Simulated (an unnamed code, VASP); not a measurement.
## Two plane-wave programs on Ta

```
Ta
1.0
     0.00000    2.10397    2.10397
     2.10397    0.00000    2.10397
     2.10397    2.10397    0.00000
Ta
1
Direct
  0.00000 0.00000 0.00000
```

Alike in both runs: functional r2SCAN; k mesh 18 × 18 × 18; occupations gaussian, width 0.1 eV; no spin polarisation.

The unnamed code relaxed the structure, and its values are those at the end. VASP's run is a single point on that final structure, the one shown.

|  | VASP | unnamed code |
| --- | --- | --- |
| version | VASP 6.6.1 | unnamed code |
| potentials or method | VASP PAW PBE potentials, release 64 (Ta_pv) | scalar-relativistic, plane waves, PAW |
| plane-wave cutoff (eV) | 520 | 500 |
| valence electrons in the cell | 11 | 13 |

The unnamed code gave:

| Property | Result |
| --- | --- |
| gap on the k mesh at the Fermi level (eV) | none |
| pressure (GPa) | 0.0 |

Q: Which values does VASP return?

A: gap on the k mesh at the Fermi level (eV): none; pressure (GPa): 0.5.

VASP's potentials were made for PBE, not for r2SCAN. A gap of «none» marks a metal or a gap that the smearing closes. The functional is the same, so the differences come from potentials, cutoffs and numerics. VASP's potentials hold 11 valence electrons a cell and the unnamed code's 13, so a difference there can come from the potentials and not from the codes.

Spin-orbit coupling is off throughout.
